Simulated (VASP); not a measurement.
# MoP (P-6m2) in VASP: single point with PBE

Aim: the single point of MoP with PBE.

All numbers are computed with VASP 6.6.1; they aren't measurements. Logs are shortened: lines on timing, memory, paths and dates and some standing lists are left out, and cuts for length are marked.

## (1) The cell of the first run

Symmetry: P-6m2, No. 187, hexagonal system. Conventional cell: a = 3.241 Å, b = 3.241 Å, c = 3.195 Å, α = 90.00°, β = 90.00°, γ = 120.00°. Mo (site symmetry -6m2) has 6 P at 2.46 Å and 8 Mo at 3.20 to 3.24 Å within 3.3 Å. P (site symmetry -6m2) has 6 Mo at 2.46 Å and 8 P at 3.20 to 3.24 Å within 3.3 Å.

## (2) Single point, PBE, non-collinear spin, zero start, spin-orbit coupling

File POSCAR:

```
MoP
1.0
    3.2410431084      0.0000000000      0.0000000000
   -1.6205215542      2.8068256667      0.0000000000
    0.0000000000      0.0000000000      3.1952266614
Mo P
1 1
Direct
    0.0000000000      0.0000000000      0.0000000000
    0.3333333333      0.6666666667      0.5000000000
```

File INCAR.step1:

```
SYSTEM = MoP
PREC     = Accurate       ! precision mode
ENCUT    = 400            ! plane-wave cutoff, eV
EDIFF    = 1E-6           ! SCF threshold, eV
ISMEAR   = 0              ! smearing method
SIGMA    = 0.1            ! smearing width, eV
LREAL    = .FALSE.        ! projectors in reciprocal space
LASPH    = .TRUE.         ! aspherical terms in the spheres
NELM     = 200            ! most SCF steps
ALGO     = Normal         ! electronic algorithm
ISIF     = 2              ! what is computed and relaxed
LWAVE    = .FALSE.        ! write WAVECAR
LCHARG   = .TRUE.         ! write CHGCAR
MAGMOM   = 0 0 0 0 0 0    ! initial moments
LSORBIT  = .TRUE.         ! spin-orbit coupling
GGA_COMPAT= .FALSE.      
LORBMOM  = .TRUE.       
LMAXMIX  = 4              ! l up to which the mixer works
GGA      = PE             ! functional
NBANDS   = 31             ! bands
NEDOS    = 2001           ! points of the DOS
LORBIT   = 11             ! projections on sites
```

File KPOINTS.step1:

```
Automatic mesh
0
G
  18 18 14
  0 0 0
```

File INCAR.step2:

```
SYSTEM = MoP
PREC     = Accurate       ! precision mode
ENCUT    = 400            ! plane-wave cutoff, eV
EDIFF    = 1E-6           ! SCF threshold, eV
ISMEAR   = -5             ! smearing method
SIGMA    = 0.1            ! smearing width, eV
LREAL    = .FALSE.        ! projectors in reciprocal space
LASPH    = .TRUE.         ! aspherical terms in the spheres
NELM     = 200            ! most SCF steps
ALGO     = Normal         ! electronic algorithm
ISIF     = 2              ! what is computed and relaxed
LWAVE    = .FALSE.        ! write WAVECAR
LCHARG   = .FALSE.        ! write CHGCAR
MAGMOM   = 0 0 0 0 0 0    ! initial moments
LORBIT   = 11             ! projections on sites
LSORBIT  = .TRUE.         ! spin-orbit coupling
GGA_COMPAT= .FALSE.      
LORBMOM  = .TRUE.       
LMAXMIX  = 4              ! l up to which the mixer works
GGA      = PE             ! functional
NBANDS   = 31             ! bands
NEDOS    = 1001           ! points of the DOS
ICHARG   = 11             ! starting density
```

File KPOINTS.step2:

```
Automatic mesh
0
G
  27 27 21
  0 0 0
```

Potentials or basis: VASP PAW PBE potentials, release 64 (Mo_sv, P).

Command:

```console
> cat potpaw_PBE.64/Mo_sv/POTCAR potpaw_PBE.64/P/POTCAR > POTCAR
> cp INCAR.step1 INCAR
> cp KPOINTS.step1 KPOINTS
> mpirun -np 1 vasp_ncl > vasp.out
> cp INCAR.step2 INCAR
> cp KPOINTS.step2 KPOINTS
> mpirun -np 1 vasp_ncl > vasp.out
```

OUTCAR:

```text
SYSTEM = MoP
   PREC = Accurate
   ENCUT = 400
   EDIFF = 1E-6
   ISMEAR = -5
   LREAL = .FALSE.
   LASPH = .TRUE.
   NELM = 200
   ISIF = 2
   LORBIT = 11
   LSORBIT = .TRUE.
   GGA = PE
   ICHARG = 11

 ion  position               nearest neighbor table
   1  0.000  0.000  0.000-   2 2.46   2 2.46   2 2.46   2 2.46   2 2.46   2 2.46
   2  0.333  0.667  0.500-   1 2.46   1 2.46   1 2.46   1 2.46   1 2.46   1 2.46

  LATTYP: Found a hexagonal cell.
 ALAT       =     3.2410431084
 C/A-ratio  =     0.9858636724

  Lattice vectors:

 A1 = (   3.2410431084,   0.0000000000,   0.0000000000)
 A2 = (  -1.6205215542,   2.8068256667,   0.0000000000)
 A3 = (   0.0000000000,   0.0000000000,   3.1952266614)

Analysis of symmetry for initial positions (statically):
=====================================================================
 Subroutine PRICEL returns:
 Original cell was already a primitive cell.

 Routine SETGRP: Setting up the symmetry group for a
 hexagonal supercell.

 Subroutine GETGRP returns: Found 12 space group operations
 (whereof 12 operations were pure point group operations)
 out of a pool of 24 trial point group operations.

The static configuration has the point symmetry D_3h.

Analysis of symmetry for dynamics (positions and initial velocities):
=====================================================================
 Subroutine PRICEL returns:
 Original cell was already a primitive cell.

 Routine SETGRP: Setting up the symmetry group for a
 hexagonal supercell.

 Subroutine GETGRP returns: Found 12 space group operations
 (whereof 12 operations were pure point group operations)
 out of a pool of 24 trial point group operations.

The dynamic configuration has the point symmetry D_3h.

Analysis of structural, dynamic, and magnetic symmetry:
=====================================================================
 Subroutine PRICEL returns:
 Original cell was already a primitive cell.

 Routine SETGRP: Setting up the symmetry group for a
 hexagonal supercell.

 Subroutine GETGRP returns: Found 12 space group operations
 (whereof 12 operations were pure point group operations)
 out of a pool of 24 trial point group operations.

The overall configuration has the point symmetry D_3h.

 Subroutine INISYM returns: Found 12 space group operations
 (whereof 12 operations are pure point group operations),
 and found     1 'primitive' translations

----------------------------------------------------------------------------------------

                                     Primitive cell

  volume of cell :      29.0671

  direct lattice vectors                    reciprocal lattice vectors
     3.241043108  0.000000000  0.000000000     0.308542641  0.178137177  0.000000000
    -1.620521554  2.806825667  0.000000000     0.000000000  0.356274354  0.000000000
     0.000000000  0.000000000  3.195226661     0.000000000  0.000000000  0.312966843

  length of vectors
     3.241043108  3.241043108  3.195226661     0.356274354  0.356274354  0.312966843

  position of ions in fractional coordinates (direct lattice)
     0.000000000  0.000000000  0.000000000
     0.333333333  0.666666667  0.500000000

  ion indices of the primitive-cell ions
   primitive index   ion index
                 1           1
                 2           2

----------------------------------------------------------------------------------------

 KPOINTS: Automatic mesh

Automatic generation of k-mesh.
 Grid dimensions read from file:
 generate k-points for:   27   27   21

 Generating k-lattice:

  Cartesian coordinates                     Fractional coordinates (reciprocal lattice)
     0.011427505  0.006597673  0.000000000     0.037037037 -0.000000000  0.000000000
     0.000000000  0.013195346  0.000000000     0.000000000  0.037037037  0.000000000
     0.000000000  0.000000000  0.014903183     0.000000000  0.000000000  0.047619048

  Length of vectors
     0.013195346  0.013195346  0.014903183

  Shift w.r.t. Gamma in fractional coordinates (k-lattice)
     0.000000000  0.000000000  0.000000000

 TETIRR: Found  29766 inequivalent tetrahedra from    91854
[... 76 lines left out ...]
   GGA     = PE    functional components
   LHFCALC =     F    Hartree Fock is set to
   AEXX    =    0.0000 exact exchange contribution
   IVDW    =     0    specifies the selected vdW correction
   LEPSILON=     F    determine dielectric tensor
   LRPA    =     F    only Hartree local field effects (RPA)
 Fermi weights with tetrahedron method with Bloechl corrections
  energy-cutoff  :      400.00
  volume of cell :       29.07
 maximum number of plane-waves:      1090
 NGX is ok and might be reduce to    24

 number of electron      19.0000000 magnetization       0.0000000     -0.0000000     -0.0000000

 Free energy of the ion-electron system (eV)
  ---------------------------------------------------
  ext. energy  EPLUGINS =         0.00000000
  ---------------------------------------------------
  free energy    TOTEN  =       -17.76559645 eV

  energy without entropy =      -17.76559645  energy(sigma->0) =      -17.76559645

 E-fermi :  11.7112     XC(G=0): -12.5320

 val. band max:       11.7322709110   @ k =   0.1481   0.0741   0.0000
 cond. band min:      11.6511301556   @ k =   0.0000   0.0000   0.0952
 fundamental gap:     -0.0811407554
 Fermi energy:        11.7111877591

 k-point     1 :       0.0000    0.0000    0.0000
  band No.  band energies     occupation
      1     -49.4724      1.00000
      2     -49.4724      1.00000
      3     -25.1286      1.00000
      4     -25.1286      1.00000
      5     -22.7571      1.00000
      6     -22.7571      1.00000
[... 805 lines left out ...]
     30      20.2345      0.00000
     31      23.3684      0.00000

 [... further k-points ...]

------------------------ aborting loop because EDIFF is reached ----------------------------------------

  FORCE on cell =-STRESS in cart. coord.  units (eV):
  Direction    XX          YY          ZZ          XY          YZ          ZX
  --------------------------------------------------------------------------------------
  -------------------------------------------------------------------------------------
  Total       -0.0642034     -0.0642034     -0.0364338      0.0000000     -0.0000000      0.0000000
  in kB       -3.5388843     -3.5388843     -2.0082279      0.0000000     -0.0000000      0.0000000
  external PRESSURE =      -3.0286655 kB  Pullay stress =       0.0000000 kB

 VOLUME and BASIS-vectors are now :
 -----------------------------------------------------------------------------
  energy-cutoff  :      400.00
  volume of cell :       29.07
      direct lattice vectors                 reciprocal lattice vectors
     3.241043108  0.000000000  0.000000000     0.308542641  0.178137177  0.000000000
    -1.620521554  2.806825667  0.000000000     0.000000000  0.356274354  0.000000000
     0.000000000  0.000000000  3.195226661     0.000000000  0.000000000  0.312966843

 POSITION                                       TOTAL-FORCE (eV/Angst)
 -----------------------------------------------------------------------------------
      0.00000      0.00000      0.00000        -0.000000     -0.000000      0.000000
     -0.00000      1.87122      1.59761         0.000000      0.000000      0.000000
 -----------------------------------------------------------------------------------
    total drift:                               -0.000049      0.000028     -0.000000

  FREE ENERGIE OF THE ION-ELECTRON SYSTEM (eV)
  ---------------------------------------------------
  free  energy   TOTEN  =       -17.7655964453 eV

  energy  without entropy=      -17.7655964453  energy(sigma->0) =      -17.76559645

 orbital moment (x)

 # of ion     p       d       tot
 ----------------------------------------
  1         0.000  -0.000  -0.000
  2         0.000   0.000   0.000
 ----------------------------------------
            0.000  -0.000  -0.000

 orbital moment (y)

 # of ion     p       d       tot
 ----------------------------------------
  1         0.000  -0.000  -0.000
  2         0.000   0.000   0.000
 ----------------------------------------
            0.000  -0.000  -0.000

 orbital moment (z)

 # of ion     p       d       tot
 ----------------------------------------
  1         0.000   0.000   0.000
  2         0.000   0.000   0.000
 ----------------------------------------
            0.000   0.000   0.000

 Spin-Orbit-Coupling matrix elements

 Ion:    1  E_soc:     -0.1957033
 l=   1
     0.0000000    -0.0297568    -0.0300240
    -0.0297568     0.0000000    -0.0297568
    -0.0300240    -0.0297568     0.0000000
 l=   2
     0.0000000    -0.0005790     0.0000000    -0.0005790    -0.0025219
    -0.0005790     0.0000000    -0.0014267    -0.0006226    -0.0005790
     0.0000000    -0.0014267     0.0000000    -0.0014267     0.0000000
    -0.0005790    -0.0006226    -0.0014267     0.0000000    -0.0005790
    -0.0025219    -0.0005790     0.0000000    -0.0005790     0.0000000
 l=   3
     0.0000000     0.0000000     0.0000000     0.0000000     0.0000000     0.0000000     0.0000000
     0.0000000     0.0000000     0.0000000     0.0000000     0.0000000     0.0000000     0.0000000
     0.0000000     0.0000000     0.0000000     0.0000000     0.0000000     0.0000000     0.0000000
     0.0000000     0.0000000     0.0000000     0.0000000     0.0000000     0.0000000     0.0000000
     0.0000000     0.0000000     0.0000000     0.0000000     0.0000000     0.0000000     0.0000000
     0.0000000     0.0000000     0.0000000     0.0000000     0.0000000     0.0000000     0.0000000
     0.0000000     0.0000000     0.0000000     0.0000000     0.0000000     0.0000000     0.0000000

 Ion:    2  E_soc:     -0.0013369
 l=   1
     0.0000000    -0.0002204    -0.0002276
    -0.0002204     0.0000000    -0.0002204
    -0.0002276    -0.0002204     0.0000000
 l=   2
     0.0000000     0.0000000     0.0000000     0.0000000     0.0000000
     0.0000000     0.0000000     0.0000000     0.0000000     0.0000000
     0.0000000     0.0000000     0.0000000     0.0000000     0.0000000
     0.0000000     0.0000000     0.0000000     0.0000000     0.0000000
     0.0000000     0.0000000     0.0000000     0.0000000     0.0000000
 l=   3
     0.0000000     0.0000000     0.0000000     0.0000000     0.0000000     0.0000000     0.0000000
     0.0000000     0.0000000     0.0000000     0.0000000     0.0000000     0.0000000     0.0000000
     0.0000000     0.0000000     0.0000000     0.0000000     0.0000000     0.0000000     0.0000000
     0.0000000     0.0000000     0.0000000     0.0000000     0.0000000     0.0000000     0.0000000
     0.0000000     0.0000000     0.0000000     0.0000000     0.0000000     0.0000000     0.0000000
     0.0000000     0.0000000     0.0000000     0.0000000     0.0000000     0.0000000     0.0000000
     0.0000000     0.0000000     0.0000000     0.0000000     0.0000000     0.0000000     0.0000000

 total charge

# of ion       s       p       d       tot
------------------------------------------
    1        2.269   6.191   4.105  12.565
    2        1.013   1.505   0.000   2.518
--------------------------------------------------
tot          3.282   7.696   4.105  15.083

 magnetization (x)

# of ion       s       p       d       tot
------------------------------------------
    1       -0.000   0.000   0.000   0.000
    2       -0.000   0.000   0.000   0.000
--------------------------------------------------
tot         -0.000   0.000   0.000   0.000

 magnetization (y)

# of ion       s       p       d       tot
------------------------------------------
    1       -0.000   0.000   0.000   0.000
    2        0.000  -0.000   0.000  -0.000
--------------------------------------------------
tot         -0.000  -0.000   0.000   0.000

 magnetization (z)

# of ion       s       p       d       tot
------------------------------------------
    1        0.000   0.000   0.000   0.000
    2        0.000   0.000   0.000   0.000
--------------------------------------------------
tot          0.000   0.000   0.000   0.000
```

It took 21 min on 1 thread of Oxide Virtual Turin-like, shared host; peak memory 1.3 GiB.

Results:

| Property | Result |
| --- | --- |
| Net moment | 0.00 μB per cell |
| Valence electrons inside the program's atomic spheres | Mo 12.56; P 2.52 |

Moments on the atoms (μB; x, y, z):
```
Mo  0.00 0.00 0.00
P   0.00 0.00 0.00
```
